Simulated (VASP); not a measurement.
# CsI (Fm-3m) in VASP: notebook

Runs on CsI. Level: PBE. Tasks: single point.

Everything below comes from runs of VASP 6.6.1. Logs are shortened: lines on timing, memory, paths and dates and some standing lists are left out, and cuts for length are marked.

## (1) The cell of the first run

The structure is cubic, space group Fm-3m (No. 225). The conventional cell has a = 7.678 Å, b = 7.678 Å, c = 7.678 Å, α = 90.00°, β = 90.00°, γ = 90.00°. Within 5.0 Å of Cs (site symmetry m-3m) lie 6 I at 3.84 Å. Within 5.0 Å of I (site symmetry m-3m) lie 6 Cs at 3.84 Å.

## (2) Single point, PBE (56.57 Å³/atom)

Contents of INCAR:

```
SYSTEM = CsI
PREC = Accurate ; ENCUT = 500
EDIFF = 1E-6 ; ISMEAR = -1
SIGMA = 0.03 ; LREAL = .FALSE.
LASPH = .TRUE. ; NELM = 120
ALGO = Normal ; ISIF = 2
LWAVE = .FALSE. ; LCHARG = .TRUE.
GGA = PE ; LELF = .TRUE.
LVHAR = .TRUE. ; NBANDS = 15
GGA_COMPAT = .FALSE.
```

Contents of KPOINTS:

```
regular mesh
0
G
  6 6 6
  0 0 0
```

Contents of POSCAR:

```
CsI
1.0
    0.0000000000      3.8388806452      3.8388806452
    3.8388806452      0.0000000000      3.8388806452
    3.8388806452      3.8388806452      0.0000000000
Cs I
1 1
Direct
    0.0000000000      0.0000000000      0.0000000000
    0.5000000000      0.5000000000      0.5000000000
```

Potentials or basis: VASP PAW PBE potentials, release 64 (Cs_sv, I).

Command:

```bash
cat potpaw_PBE.64/Cs_sv/POTCAR potpaw_PBE.64/I/POTCAR > POTCAR
mpirun -np 1 vasp_std > vasp.out
```

OUTCAR:

```text
SYSTEM = CsI
   PREC = Accurate
   ENCUT = 500
   EDIFF = 1E-6
   ISMEAR = -1
   LREAL = .FALSE.
   LASPH = .TRUE.
   NELM = 120
   ISIF = 2
   GGA = PE

 ion  position               nearest neighbor table
   1  0.000  0.000  0.000-
   2  0.500  0.500  0.500-

  LATTYP: Found a face centered cubic cell.
 ALAT       =     7.6777612904

  Lattice vectors:

 A1 = (   0.0000000000,   3.8388806452,   3.8388806452)
 A2 = (   3.8388806452,   0.0000000000,   3.8388806452)
 A3 = (   3.8388806452,   3.8388806452,   0.0000000000)

Analysis of symmetry for initial positions (statically):
=====================================================================
 Subroutine PRICEL returns:
 Original cell was already a primitive cell.

 Routine SETGRP: Setting up the symmetry group for a
 face centered cubic supercell.

 Subroutine GETGRP returns: Found 48 space group operations
 (whereof 48 operations were pure point group operations)
 out of a pool of 48 trial point group operations.

The static configuration has the point symmetry O_h .

Analysis of symmetry for dynamics (positions and initial velocities):
=====================================================================
 Subroutine PRICEL returns:
 Original cell was already a primitive cell.

 Routine SETGRP: Setting up the symmetry group for a
 face centered cubic supercell.

 Subroutine GETGRP returns: Found 48 space group operations
 (whereof 48 operations were pure point group operations)
 out of a pool of 48 trial point group operations.

The dynamic configuration has the point symmetry O_h .

 Subroutine INISYM returns: Found 48 space group operations
 (whereof 48 operations are pure point group operations),
 and found     1 'primitive' translations

----------------------------------------------------------------------------------------

                                     Primitive cell

  volume of cell :     113.1472

  direct lattice vectors                    reciprocal lattice vectors
     0.000000000  3.838880645  3.838880645    -0.130246300  0.130246300  0.130246300
     3.838880645  0.000000000  3.838880645     0.130246300 -0.130246300  0.130246300
     3.838880645  3.838880645  0.000000000     0.130246300  0.130246300 -0.130246300

  length of vectors
     5.428997073  5.428997073  5.428997073     0.225593209  0.225593209  0.225593209

  position of ions in fractional coordinates (direct lattice)
     0.000000000  0.000000000  0.000000000
     0.500000000  0.500000000  0.500000000

  ion indices of the primitive-cell ions
   primitive index   ion index
                 1           1
                 2           2

----------------------------------------------------------------------------------------

 KPOINTS: regular mesh

Automatic generation of k-mesh.
 Grid dimensions read from file:
 generate k-points for:    6    6    6

 Generating k-lattice:

  Cartesian coordinates                     Fractional coordinates (reciprocal lattice)
    -0.021707717  0.021707717  0.021707717     0.166666667  0.000000000  0.000000000
     0.021707717 -0.021707717  0.021707717     0.000000000  0.166666667  0.000000000
     0.021707717  0.021707717 -0.021707717     0.000000000  0.000000000  0.166666667

  Length of vectors
     0.037598868  0.037598868  0.037598868

  Shift w.r.t. Gamma in fractional coordinates (k-lattice)
     0.000000000  0.000000000  0.000000000

 Subroutine IBZKPT returns following result:
 ===========================================

 Found     16 irreducible k-points:

 Following reciprocal coordinates:
            Coordinates               Weight
  0.000000  0.000000  0.000000      1.000000
  0.166667  0.000000  0.000000      8.000000
  0.333333  0.000000  0.000000      8.000000
  0.500000  0.000000  0.000000      4.000000
  0.166667  0.166667  0.000000      6.000000
  0.333333  0.166667  0.000000     24.000000
[... 8 lines left out ...]
 -0.333333  0.333333  0.166667     24.000000
 -0.333333  0.500000  0.166667     12.000000
   k-points           NKPTS =     16   k-points in BZ     NKDIM =     16   number of bands    NBANDS=     15
   number of dos      NEDOS =    301   number of ions     NIONS =      2
   total plane-waves  NPLWV =  64000
   dimension x,y,z NGX =    40 NGY =   40 NGZ =   40
   dimension x,y,z NGXF=    80 NGYF=   80 NGZF=   80
   ions per type =               1   1
   NGX,Y,Z   is equivalent  to a cutoff of  12.25, 12.25, 12.25 a.u.
   NGXF,Y,Z  is equivalent  to a cutoff of  24.50, 24.50, 24.50 a.u.
 SYSTEM =  CsI
   PREC   = accura    normal or accurate (medium, high low for compatibility)
   ISTART =      0    job   : 0-new  1-cont  2-samecut
   ICHARG =      2    charge: 1-file 2-atom 10-const
   ISPIN  =      1    spin polarized calculation?
   LNONCOLLINEAR =      F non collinear calculations
   LSORBIT =      F    spin-orbit coupling
   LASPH  =      T    aspherical Exc in radial PAW
   ENCUT  =  500.0 eV  36.75 Ry    6.06 a.u.   9.90  9.90  9.90*2*pi/ulx,y,z
   NELM   =    120;   NELMIN=  2; NELMDL= -5     # of ELM steps
   EDIFF  = 0.1E-05   stopping-criterion for ELM
   LREAL  =      F    real-space projection
   EDIFFG = 0.1E-04   stopping-criterion for IOM
   NSW    =      0    number of steps for IOM
   IBRION =     -1    ionic relax: 0-MD 1-quasi-New 2-CG
   NFREE  =      0    steps in history (QN), initial steepest desc. (CG)
   ISIF   =      2    stress and relaxation
   ISYM   =      2    0-nonsym 1-usesym 2-fastsym
   POTIM  = 0.5000    time-step for ionic-motion
   TEBEG  =    0.0;   TEEND  =   0.0 temperature during run
   PSTRESS=    0.0 pullay stress
   NELECT =      16.0000    total number of electrons
   NUPDOWN=      -1.0000    fix difference up-down
   EMIN   =  10.00;   EMAX   =-10.00  energy-range for DOS
   EFERMI =   0.00;   METHOD = LEGACY
   ISMEAR =    -1;   SIGMA  =   0.03  broadening in eV -4-tet -1-fermi 0-gaus
   EFERMI_NEDOS =   21; number of points for ismear=-14 and -15
   IALGO  =     38    algorithm
   IMIX   =      4    mixing-type and parameters
     AMIX     =   0.40;   BMIX     =  1.00
     AMIX_MAG =   1.60;   BMIX_MAG =  1.00
  volume/ion in A,a.u.               =      56.57       381.78
  Fermi-wavevector in a.u.,A,eV,Ry     =   0.852904  1.611755  9.897496  0.727445
  Thomas-Fermi vector in A             =   1.969264
   LORBIT       =      0    0 simple, 1 ext, 2 COOP (PROOUT), +10 PAW based schemes
   GGA     = PE    functional components
   LHFCALC =     F    Hartree Fock is set to
   AEXX    =    0.0000 exact exchange contribution
   IVDW    =     0    specifies the selected vdW correction
   LEPSILON=     F    determine dielectric tensor
   LRPA    =     F    only Hartree local field effects (RPA)
 non-spin polarized calculation
  energy-cutoff  :      500.00
  volume of cell :      113.15
 maximum number of plane-waves:      2894
   NGX = 19   NGY = 19   NGZ = 19

 number of electron      15.9999999 magnetization

 Free energy of the ion-electron system (eV)
  ---------------------------------------------------
  ext. energy  EPLUGINS =         0.00000000
  ---------------------------------------------------
  free energy    TOTEN  =        -5.49041877 eV

  energy without entropy =       -5.49041877  energy(sigma->0) =       -5.49041877

 E-fermi :   0.1269     XC(G=0):  -6.9232

 val. band max:       -0.5213844249   @ k =   0.0000   0.0000   0.0000
 cond. band min:       3.4821912499   @ k =   0.0000   0.0000   0.0000
 fundamental gap:      4.0035756748
 Fermi energy:         0.1269200195

 k-point     1 :       0.0000    0.0000    0.0000
  band No.  band energies     occupation
      1     -20.3850      2.00000
      2     -10.7540      2.00000
      3      -7.1893      2.00000
      4      -7.1893      2.00000
      5      -7.1893      2.00000
      6      -0.5214      2.00000
      7      -0.5214      2.00000
      8      -0.5214      2.00000
      9       3.4822      0.00000
     10       5.1397      0.00000
     11       5.1397      0.00000
     12       5.1397      0.00000
     13       5.7202      0.00000
     14       5.7202      0.00000
     15       8.3626      0.00000

 k-point     2 :       0.1667    0.0000    0.0000
  band No.  band energies     occupation
      1     -20.3825      2.00000
      2     -10.7671      2.00000
      3      -7.1900      2.00000
      4      -7.1900      2.00000
      5      -7.1748      2.00000
      6      -0.7795      2.00000
      7      -0.6236      2.00000
      8      -0.6236      2.00000
      9       4.0362      0.00000
     10       5.1214      0.00000
     11       5.4093      0.00000
     12       5.4093      0.00000
     13       6.1198      0.00000
     14       6.1198      0.00000
     15       9.1141      0.00000

 k-point     3 :       0.3333    0.0000    0.0000
  band No.  band energies     occupation
      1     -20.3776      2.00000
      2     -10.7929      2.00000
      3      -7.1914      2.00000
      4      -7.1914      2.00000
      5      -7.1461      2.00000
      6      -1.1934      2.00000
      7      -0.8108      2.00000
      8      -0.8108      2.00000
      9       5.0117      0.00000
     10       5.5174      0.00000
     11       6.1630      0.00000
     12       6.1630      0.00000
     13       7.1319      0.00000
     14       7.1319      0.00000
     15       8.9237      0.00000

 k-point     4 :       0.5000    0.0000    0.0000
  band No.  band energies     occupation
      1     -20.3751      2.00000
      2     -10.8057      2.00000
      3      -7.1920      2.00000
      4      -7.1920      2.00000
      5      -7.1317      2.00000
      6      -1.3686      2.00000
      7      -0.8973      2.00000
      8      -0.8973      2.00000
      9       5.4374      0.00000
     10       5.9379      0.00000
     11       6.9379      0.00000
     12       6.9379      0.00000
     13       7.8184      0.00000
     14       7.8184      0.00000
     15       8.4939      0.00000
[... 163 lines left out ...]
 k-point    14 :       0.5000    0.3333    0.1667
  band No.  band energies     occupation
      1     -20.3745      2.00000
      2     -10.7660      2.00000
      3      -7.2747      2.00000
      4      -7.2450      2.00000
      5      -7.1783      2.00000
      6      -1.0928      2.00000
      7      -0.8289      2.00000
      8      -0.6727      2.00000
      9       4.7060      0.00000
     10       5.4058      0.00000
     11       6.5370      0.00000
     12       6.9553      0.00000
     13       7.2044      0.00000
     14       7.5977      0.00000
     15       8.2929      0.00000

 k-point    15 :      -0.3333    0.3333    0.1667
  band No.  band energies     occupation
      1     -20.3730      2.00000
      2     -10.7617      2.00000
      3      -7.2937      2.00000
      4      -7.2845      2.00000
      5      -7.1644      2.00000
      6      -1.0716      2.00000
      7      -0.7993      2.00000
      8      -0.7814      2.00000
      9       5.2608      0.00000
     10       5.3720      0.00000
     11       6.5813      0.00000
     12       6.5850      0.00000
     13       7.5209      0.00000
     14       8.3801      0.00000
     15       8.3844      0.00000

 k-point    16 :      -0.3333    0.5000    0.1667
  band No.  band energies     occupation
      1     -20.3723      2.00000
      2     -10.7402      2.00000
      3      -7.3553      2.00000
      4      -7.2969      2.00000
      5      -7.1904      2.00000
      6      -0.9009      2.00000
      7      -0.7842      2.00000
      8      -0.6887      2.00000
      9       4.5149      0.00000
     10       6.0482      0.00000
     11       6.0513      0.00000
     12       6.6564      0.00000
     13       7.4058      0.00000
     14       7.9740      0.00000
     15       8.8411      0.00000

------------------------ aborting loop because EDIFF is reached ----------------------------------------

  FORCE on cell =-STRESS in cart. coord.  units (eV):
  Direction    XX          YY          ZZ          XY          YZ          ZX
  --------------------------------------------------------------------------------------
  -------------------------------------------------------------------------------------
  Total        0.4962316      0.4962316      0.4962316      0.0000000      0.0000000      0.0000000
  in kB        7.0266960      7.0266960      7.0266960      0.0000000      0.0000000      0.0000000
  external PRESSURE =       7.0266960 kB  Pullay stress =       0.0000000 kB

 VOLUME and BASIS-vectors are now :
 -----------------------------------------------------------------------------
  energy-cutoff  :      500.00
  volume of cell :      113.15
      direct lattice vectors                 reciprocal lattice vectors
     0.000000000  3.838880645  3.838880645    -0.130246300  0.130246300  0.130246300
     3.838880645  0.000000000  3.838880645     0.130246300 -0.130246300  0.130246300
     3.838880645  3.838880645  0.000000000     0.130246300  0.130246300 -0.130246300

 POSITION                                       TOTAL-FORCE (eV/Angst)
 -----------------------------------------------------------------------------------
      0.00000      0.00000      0.00000        -0.000000     -0.000000      0.000000
      3.83888      3.83888      3.83888         0.000000      0.000000     -0.000000
 -----------------------------------------------------------------------------------
    total drift:                                0.000000     -0.000000     -0.000000

  FREE ENERGIE OF THE ION-ELECTRON SYSTEM (eV)
  ---------------------------------------------------
  free  energy   TOTEN  =        -5.4904187686 eV

  energy  without entropy=       -5.4904187686  energy(sigma->0) =       -5.49041877
```

Wall time 28 s (1 thread of AMD EPYC 7R43 (Zen 3), shared host); peak memory 0.21 GiB.

What came out:

| Item | Value |
| --- | --- |
| Free energy | -5.4904 eV |
| Pressure | 0.7 GPa |
| Band gap on the k mesh | 4.00 eV |

Caveat: spin-orbit coupling is left out, which moves the levels of the heavy elements. A k mesh can miss the band edges.

## (3) Single point, PBE (58.06 Å³/atom)

This run uses another cell than the first one, of 58.06 Å³/atom.

Contents of INCAR:

```
PREC = Accurate ; ENCUT = 500
EDIFF = 1E-6 ; ISMEAR = -1
SIGMA = 0.03 ; LREAL = False
LASPH = True ; NELM = 120
ALGO = Normal ; ISIF = 2
LWAVE = False ; LCHARG = False
GGA = PE ; NBANDS = 15
GGA_COMPAT = False
```

Contents of KPOINTS:

```
regular mesh
0
Gamma
  6 6 6
```

Contents of POSCAR:

```
CsI
1.0
    0.0000000000      3.8722638916      3.8722638916
    3.8722638916      0.0000000000      3.8722638916
    3.8722638916      3.8722638916      0.0000000000
Cs I
1 1
Direct
    0.0000000000      0.0000000000      0.0000000000
    0.5000000000      0.5000000000      0.5000000000
```

Potentials or basis: VASP PAW PBE potentials, release 64 (Cs_sv, I).

Command:

```bash
cat potpaw_PBE.64/Cs_sv/POTCAR potpaw_PBE.64/I/POTCAR > POTCAR
mpirun -np 1 vasp_std > vasp.out
```

Run time: 23 s. Hardware: 1 thread of AMD EPYC 7R43 (Zen 3), shared host; peak memory 0.21 GiB.

The run converged. Its results:

```yaml
Free_energy: -5.5008 eV
Pressure: 0.4 GPa
Band_gap_on_the_k_mesh: 3.95 eV
```

Levels at points of the mesh, in eV from the valence-band top:
```
           k point  band 6  band 7  band 8  band 9  band 10  band 11
(0.00, 0.00, 0.00)    0.00    0.00    0.00    3.95     5.67     5.67
(0.50, 0.00, 0.00)   -0.81   -0.35   -0.35    5.91     6.40     7.40
(0.50, 0.50, 0.00)   -0.29   -0.10   -0.10    4.46     5.94     7.01
```

Caveat: spin-orbit coupling is left out, which moves the levels of the heavy elements.
